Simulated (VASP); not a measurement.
# CdPd3 (I4/mmm) in VASP: a series of runs

Runs on CdPd3. Level: LDA. Tasks: single point.

Everything below comes from runs of VASP 6.6.1. Logs are shortened: lines on timing, memory, paths and dates and some standing lists are left out, and cuts for length are marked.

### Step 1. The cell of the first run

The structure is tetragonal, space group I4/mmm (No. 139). The conventional cell has a = 4.008 Å, b = 4.008 Å, c = 7.957 Å, α = 90.00°, β = 90.00°, γ = 90.00°. Cd (site symmetry 4/mmm) has 12 Pd at 2.82 to 2.83 Å within 3.7 Å. Pd (site symmetry -4m2) has 4 Cd at 2.82 Å and 8 Pd at 2.82 to 2.83 Å within 3.7 Å. Pd (site symmetry 4/mmm) has 8 Pd at 2.82 Å and 4 Cd at 2.83 Å within 3.7 Å.

### Step 2. Single point, LDA

Contents of INCAR:

```
PREC = Accurate
ENCUT = 500
EDIFF = 1E-6
ISMEAR = 0
SIGMA = 0.1
LREAL = F
LASPH = T
NELM = 120
ALGO = Normal
ISIF = 2
LWAVE = F
LCHARG = F
GGA = CA
NBANDS = 29
GGA_COMPAT = F
```

Contents of KPOINTS:

```
Automatic mesh
0
Gamma
  9 9 9
```

Contents of POSCAR:

```
CdPd3
1.0
   -2.0040900000      2.0040900000      3.9786400000
    2.0040900000     -2.0040900000      3.9786400000
    2.0040900000      2.0040900000     -3.9786400000
Cd Pd
1 3
Direct
    0.0000000000      0.0000000000      0.0000000000
    0.7500000000      0.2500000000      0.5000000000
    0.2500000000      0.7500000000      0.5000000000
    0.5000000000      0.5000000000      0.0000000000
```

Potentials or basis: VASP PAW LDA potentials, release 64 (Cd, Pd).

Command:

```bash
> cat potpaw_LDA.64/Cd/POTCAR potpaw_LDA.64/Pd/POTCAR > POTCAR
> mpirun -np 1 vasp_std > vasp.out
```

OUTCAR:

```text
PREC = Accurate
   ENCUT = 500
   EDIFF = 1E-6
   ISMEAR = 0
   LREAL = F
   LASPH = T
   NELM = 120
   ISIF = 2
   GGA = CA

 ion  position               nearest neighbor table
   1  0.000  0.000  0.000-   2 2.82   3 2.82   2 2.82   3 2.82   2 2.82   3 2.82   2 2.82   3 2.82
                             4 2.83   4 2.83   4 2.83   4 2.83
   2  0.750  0.250  0.500-   1 2.82   4 2.82   1 2.82   4 2.82   4 2.82   1 2.82   4 2.82   1 2.82
                             3 2.83   3 2.83   3 2.83   3 2.83
   3  0.250  0.750  0.500-   1 2.82   4 2.82   1 2.82   4 2.82   1 2.82   4 2.82   1 2.82   4 2.82
                             2 2.83   2 2.83   2 2.83   2 2.83
   4  0.500  0.500  0.000-   2 2.82   3 2.82   2 2.82   3 2.82   3 2.82   2 2.82   3 2.82   2 2.82
                             1 2.83   1 2.83   1 2.83   1 2.83

  LATTYP: Found a body centered tetragonal cell.
 ALAT       =     4.0081800000
 C/A-ratio  =     1.9852601430

  Lattice vectors:

 A1 = (  -2.0040900000,   2.0040900000,   3.9786400000)
 A2 = (   2.0040900000,  -2.0040900000,   3.9786400000)
 A3 = (   2.0040900000,   2.0040900000,  -3.9786400000)

Analysis of symmetry for initial positions (statically):
=====================================================================
 Subroutine PRICEL returns:
 Original cell was already a primitive cell.

 Routine SETGRP: Setting up the symmetry group for a
 body centered tetragonal supercell.

 Subroutine GETGRP returns: Found 16 space group operations
 (whereof 16 operations were pure point group operations)
 out of a pool of 16 trial point group operations.

The static configuration has the point symmetry D_4h.

Analysis of symmetry for dynamics (positions and initial velocities):
=====================================================================
 Subroutine PRICEL returns:
 Original cell was already a primitive cell.

 Routine SETGRP: Setting up the symmetry group for a
 body centered tetragonal supercell.

 Subroutine GETGRP returns: Found 16 space group operations
 (whereof 16 operations were pure point group operations)
 out of a pool of 16 trial point group operations.

The dynamic configuration has the point symmetry D_4h.

 Subroutine INISYM returns: Found 16 space group operations
 (whereof 16 operations are pure point group operations),
 and found     1 'primitive' translations

----------------------------------------------------------------------------------------

                                     Primitive cell

  volume of cell :      63.9189

  direct lattice vectors                    reciprocal lattice vectors
    -2.004090000  2.004090000  3.978640000     0.000000000  0.249489793  0.125671084
     2.004090000 -2.004090000  3.978640000     0.249489793  0.000000000  0.125671084
     2.004090000  2.004090000 -3.978640000     0.249489793  0.249489793  0.000000000

  length of vectors
     4.884908362  4.884908362  4.884908362     0.279353501  0.279353501  0.352831849

  position of ions in fractional coordinates (direct lattice)
     0.000000000  0.000000000  0.000000000
     0.750000000  0.250000000  0.500000000
     0.250000000  0.750000000  0.500000000
     0.500000000  0.500000000  0.000000000

  ion indices of the primitive-cell ions
   primitive index   ion index
                 1           1
                 2           2
                 3           3
                 4           4

----------------------------------------------------------------------------------------

 KPOINTS: Automatic mesh

Automatic generation of k-mesh.
 Grid dimensions read from file:
 generate k-points for:    9    9    9

 Generating k-lattice:

  Cartesian coordinates                     Fractional coordinates (reciprocal lattice)
     0.000000000  0.027721088  0.013963454     0.111111111 -0.000000000  0.000000000
     0.027721088  0.000000000  0.013963454    -0.000000000  0.111111111  0.000000000
     0.027721088  0.027721088  0.000000000     0.000000000  0.000000000  0.111111111

  Length of vectors
     0.031039278  0.031039278  0.039203539

  Shift w.r.t. Gamma in fractional coordinates (k-lattice)
     0.000000000  0.000000000  0.000000000

 Subroutine IBZKPT returns following result:
 ===========================================

 Found     75 irreducible k-points:

 Following reciprocal coordinates:
            Coordinates               Weight
  0.000000  0.000000  0.000000      1.000000
  0.111111  0.000000 -0.000000      8.000000
  0.222222 -0.000000  0.000000      8.000000
  0.333333  0.000000  0.000000      8.000000
  0.444444 -0.000000  0.000000      8.000000
  0.111111  0.111111 -0.000000      8.000000
[... 16 lines left out ...]
 -0.333333  0.333333  0.000000      4.000000
  0.444444  0.444444  0.000000      8.000000
 [... further k-points ...]
   k-points           NKPTS =     75   k-points in BZ     NKDIM =     75   number of bands    NBANDS=     29
   number of dos      NEDOS =    301   number of ions     NIONS =      4
   total plane-waves  NPLWV =  46656
   dimension x,y,z NGX =    36 NGY =   36 NGZ =   36
   dimension x,y,z NGXF=    72 NGYF=   72 NGZF=   72
   ions per type =               1   3
   NGX,Y,Z   is equivalent  to a cutoff of  12.25, 12.25, 12.25 a.u.
   NGXF,Y,Z  is equivalent  to a cutoff of  24.50, 24.50, 24.50 a.u.
 SYSTEM =  unknown system
   PREC   = accura    normal or accurate (medium, high low for compatibility)
   ISTART =      0    job   : 0-new  1-cont  2-samecut
   ICHARG =      2    charge: 1-file 2-atom 10-const
   ISPIN  =      1    spin polarized calculation?
   LNONCOLLINEAR =      F non collinear calculations
   LSORBIT =      F    spin-orbit coupling
   LASPH  =      T    aspherical Exc in radial PAW
   ENCUT  =  500.0 eV  36.75 Ry    6.06 a.u.   8.91  8.91  8.91*2*pi/ulx,y,z
   NELM   =    120;   NELMIN=  2; NELMDL= -5     # of ELM steps
   EDIFF  = 0.1E-05   stopping-criterion for ELM
   LREAL  =      F    real-space projection
   EDIFFG = 0.1E-04   stopping-criterion for IOM
   NSW    =      0    number of steps for IOM
   IBRION =     -1    ionic relax: 0-MD 1-quasi-New 2-CG
   NFREE  =      0    steps in history (QN), initial steepest desc. (CG)
   ISIF   =      2    stress and relaxation
   ISYM   =      2    0-nonsym 1-usesym 2-fastsym
   POTIM  = 0.5000    time-step for ionic-motion
   TEBEG  =    0.0;   TEEND  =   0.0 temperature during run
   PSTRESS=    0.0 pullay stress
   NELECT =      42.0000    total number of electrons
   NUPDOWN=      -1.0000    fix difference up-down
   EMIN   =  10.00;   EMAX   =-10.00  energy-range for DOS
   EFERMI =   0.00;   METHOD = LEGACY
   ISMEAR =     0;   SIGMA  =   0.10  broadening in eV -4-tet -1-fermi 0-gaus
   EFERMI_NEDOS =   21; number of points for ismear=-14 and -15
   IALGO  =     38    algorithm
   IMIX   =      4    mixing-type and parameters
     AMIX     =   0.40;   BMIX     =  1.00
     AMIX_MAG =   1.60;   BMIX_MAG =  1.00
  volume/ion in A,a.u.               =      15.98       107.84
  Fermi-wavevector in a.u.,A,eV,Ry     =   1.423251  2.689555 27.560561  2.025644
  Thomas-Fermi vector in A             =   2.543869
   LORBIT       =      0    0 simple, 1 ext, 2 COOP (PROOUT), +10 PAW based schemes
   GGA     = CA    functional components
   LHFCALC =     F    Hartree Fock is set to
   AEXX    =    0.0000 exact exchange contribution
   IVDW    =     0    specifies the selected vdW correction
   LEPSILON=     F    determine dielectric tensor
   LRPA    =     F    only Hartree local field effects (RPA)
 non-spin polarized calculation
 Gauss-broadening in eV      SIGMA  =   0.10
  energy-cutoff  :      500.00
  volume of cell :       63.92
 maximum number of plane-waves:      1646
   NGX = 17   NGY = 17   NGZ = 17

 number of electron      42.0000005 magnetization

 Free energy of the ion-electron system (eV)
  ---------------------------------------------------
  ext. energy  EPLUGINS =         0.00000000
  ---------------------------------------------------
  free energy    TOTEN  =       -21.94901062 eV

  energy without entropy =      -21.93641304  energy(sigma->0) =      -21.94271183

 E-fermi :   7.2660     XC(G=0): -13.0194

 val. band max:        7.2622727691   @ k =  -0.3333   0.4444   0.2222
 cond. band min:       7.2829421817   @ k =   0.4444   0.3333   0.1111
 fundamental gap:      0.0206694126
 Fermi energy:         7.2659900812

 k-point     1 :       0.0000    0.0000    0.0000
  band No.  band energies     occupation
      1      -1.0020      2.00000
      2      -0.9854      2.00000
      3      -0.9813      2.00000
      4      -0.8296      2.00000
      5      -0.8296      2.00000
      6      -0.4129      2.00000
[... 21 lines left out ...]
     28      16.1238      0.00000
     29      16.5614      0.00000

 k-point     2 :       0.1111    0.0000   -0.0000
  band No.  band energies     occupation
      1      -0.9820      2.00000
      2      -0.9636      2.00000
      3      -0.9533      2.00000
      4      -0.8403      2.00000
      5      -0.8336      2.00000
      6      -0.2460      2.00000
[... 21 lines left out ...]
     28      16.3432      0.00000
     29      16.9554      0.00000

 k-point     3 :       0.2222   -0.0000    0.0000
  band No.  band energies     occupation
      1      -0.9579      2.00000
      2      -0.9082      2.00000
      3      -0.8829      2.00000
      4      -0.8449      2.00000
      5      -0.8425      2.00000
      6       0.2499      2.00000
[... 21 lines left out ...]
     28      16.8538      0.00000
     29      17.5642      0.00000

 k-point     4 :       0.3333    0.0000    0.0000
  band No.  band energies     occupation
      1      -0.9495      2.00000
      2      -0.8753      2.00000
      3      -0.8624      2.00000
      4      -0.8333      2.00000
      5      -0.7541      2.00000
      6       1.0195      2.00000
[... 597 lines left out ...]
     28      17.4971      0.00000
     29      19.5076      0.00000

 k-point    23 :      -0.3333    0.3333    0.0000
  band No.  band energies     occupation
      1      -1.0024      2.00000
      2      -0.9751      2.00000
      3      -0.8199      2.00000
      4      -0.7589      2.00000
      5      -0.6819      2.00000
      6       1.6200      2.00000
[... 21 lines left out ...]
     28      16.4905      0.00000
     29      21.2981      0.00000

 k-point    24 :       0.4444    0.4444    0.0000
  band No.  band energies     occupation
      1      -1.0612      2.00000
      2      -1.0462      2.00000
      3      -0.8498      2.00000
      4      -0.7299      2.00000
      5      -0.6138      2.00000
      6       1.9938      2.00000
[... 21 lines left out ...]
     28      17.3026      0.00000
     29      19.0933      0.00000

 [... further k-points ...]

------------------------ aborting loop because EDIFF is reached ----------------------------------------

  FORCE on cell =-STRESS in cart. coord.  units (eV):
  Direction    XX          YY          ZZ          XY          YZ          ZX
  --------------------------------------------------------------------------------------
  -------------------------------------------------------------------------------------
  Total       -3.6726378     -3.6726378     -3.7366566      0.0000000     -0.0000000      0.0000000
  in kB      -92.0575903    -92.0575903    -93.6622738      0.0000000     -0.0000000      0.0000000
  external PRESSURE =     -92.5924848 kB  Pullay stress =       0.0000000 kB

 VOLUME and BASIS-vectors are now :
 -----------------------------------------------------------------------------
  energy-cutoff  :      500.00
  volume of cell :       63.92
      direct lattice vectors                 reciprocal lattice vectors
    -2.004090000  2.004090000  3.978640000     0.000000000  0.249489793  0.125671084
     2.004090000 -2.004090000  3.978640000     0.249489793  0.000000000  0.125671084
     2.004090000  2.004090000 -3.978640000     0.249489793  0.249489793  0.000000000

 POSITION                                       TOTAL-FORCE (eV/Angst)
 -----------------------------------------------------------------------------------
      0.00000      0.00000      0.00000        -0.000000      0.000000     -0.000000
     -0.00000      2.00409      1.98932        -0.000000     -0.000000     -0.000000
      2.00409     -0.00000      1.98932         0.000000      0.000000      0.000000
      0.00000      0.00000      3.97864        -0.000000      0.000000     -0.000000
 -----------------------------------------------------------------------------------
    total drift:                               -0.000000      0.000000      0.000000

  FREE ENERGIE OF THE ION-ELECTRON SYSTEM (eV)
  ---------------------------------------------------
  free  energy   TOTEN  =       -21.9490106202 eV

  energy  without entropy=      -21.9364130422  energy(sigma->0) =      -21.94271183
```

Wall time 1.7 min (1 thread of Intel Xeon (Emerald Rapids), shared host); peak memory 0.25 GiB.

Results:

```yaml
Free_energy: -21.9490 eV
Pressure: -9.3 GPa
Band_gap_on_the_k_mesh: zero (bands 21 and 22 overlap by 0.40 eV)
```

Caveat: the cell stands under tension.

### Step 3. Single point, LDA

Contents of INCAR:

```
SYSTEM = CdPd3
  ALGO = Normal
  EDIFF = 1E-6
  ENCUT = 500
  GGA_COMPAT = .False.
  ISIF = 2
  ISMEAR = 0
  LASPH = .True.
  LCHARG = .True.
  LELF = .True.
  LREAL = .False.
  LVHAR = .True.
  LWAVE = .False.
  NBANDS = 29
  NELM = 120
  PREC = Accurate
  SIGMA = 0.1
```

Contents of KPOINTS:

```
k-points
0
Gamma
  9 9 9
  0 0 0
```

POSCAR is that of step 2.

Potentials or basis: VASP PAW LDA potentials, release 64 (Cd, Pd).

Command:

```bash
> cat potpaw_LDA.64/Cd/POTCAR potpaw_LDA.64/Pd/POTCAR > POTCAR
> mpirun -np 1 vasp_std > vasp.out
```

OUTCAR:

```text
SYSTEM = CdPd3
   EDIFF = 1E-6
   ENCUT = 500
   ISIF = 2
   ISMEAR = 0
   LASPH = .True.
   LREAL = .False.
   NELM = 120
   PREC = Accurate

 ion  position               nearest neighbor table
   1  0.000  0.000  0.000-   2 2.82   3 2.82   2 2.82   3 2.82   2 2.82   3 2.82   2 2.82   3 2.82
                             4 2.83   4 2.83   4 2.83   4 2.83
   2  0.750  0.250  0.500-   1 2.82   4 2.82   1 2.82   4 2.82   4 2.82   1 2.82   4 2.82   1 2.82
                             3 2.83   3 2.83   3 2.83   3 2.83
   3  0.250  0.750  0.500-   1 2.82   4 2.82   1 2.82   4 2.82   1 2.82   4 2.82   1 2.82   4 2.82
[... 973 lines left out ...]
  --------------------------------------------------------------------------------------
  -------------------------------------------------------------------------------------
  Total       -3.6726378     -3.6726378     -3.7366566      0.0000000     -0.0000000      0.0000000
  in kB      -92.0575903    -92.0575903    -93.6622738      0.0000000     -0.0000000      0.0000000
  external PRESSURE =     -92.5924848 kB  Pullay stress =       0.0000000 kB

 VOLUME and BASIS-vectors are now :
 -----------------------------------------------------------------------------
  energy-cutoff  :      500.00
  volume of cell :       63.92
      direct lattice vectors                 reciprocal lattice vectors
    -2.004090000  2.004090000  3.978640000     0.000000000  0.249489793  0.125671084
     2.004090000 -2.004090000  3.978640000     0.249489793  0.000000000  0.125671084
     2.004090000  2.004090000 -3.978640000     0.249489793  0.249489793  0.000000000

 POSITION                                       TOTAL-FORCE (eV/Angst)
 -----------------------------------------------------------------------------------
      0.00000      0.00000      0.00000        -0.000000      0.000000     -0.000000
     -0.00000      2.00409      1.98932        -0.000000     -0.000000     -0.000000
      2.00409     -0.00000      1.98932         0.000000      0.000000      0.000000
      0.00000      0.00000      3.97864        -0.000000      0.000000     -0.000000
 -----------------------------------------------------------------------------------
    total drift:                               -0.000000      0.000000      0.000000

  FREE ENERGIE OF THE ION-ELECTRON SYSTEM (eV)
  ---------------------------------------------------
  free  energy   TOTEN  =       -21.9490106202 eV

  energy  without entropy=      -21.9364130422  energy(sigma->0) =      -21.94271183
```

Wall time 2 min (1 thread of Intel Xeon (Emerald Rapids), shared host); peak memory 0.25 GiB.

What came out:

- Free energy: -21.9490 eV
- Pressure: -9.3 GPa
- Band gap on the k mesh: zero (bands 21 and 22 overlap by 0.40 eV)

Stress tensor (GPa, compression positive):
```
-9.21  0.00  0.00
 0.00 -9.21  0.00
 0.00  0.00 -9.37
```

Levels at points of the mesh, in eV from the Fermi level:
```
           k point  band 17  band 18  band 19  band 20  band 21  band 22  band 23  band 24  band 25  band 26
(0.00, 0.00, 0.00)    -1.11    -0.49    -0.49    -0.49     0.25     2.31     6.91     6.91     7.17     7.48
```

Caveat: the cell stands under tension.

The gap in the log of VASP goes by the Fermi energy; the results here count the filled bands.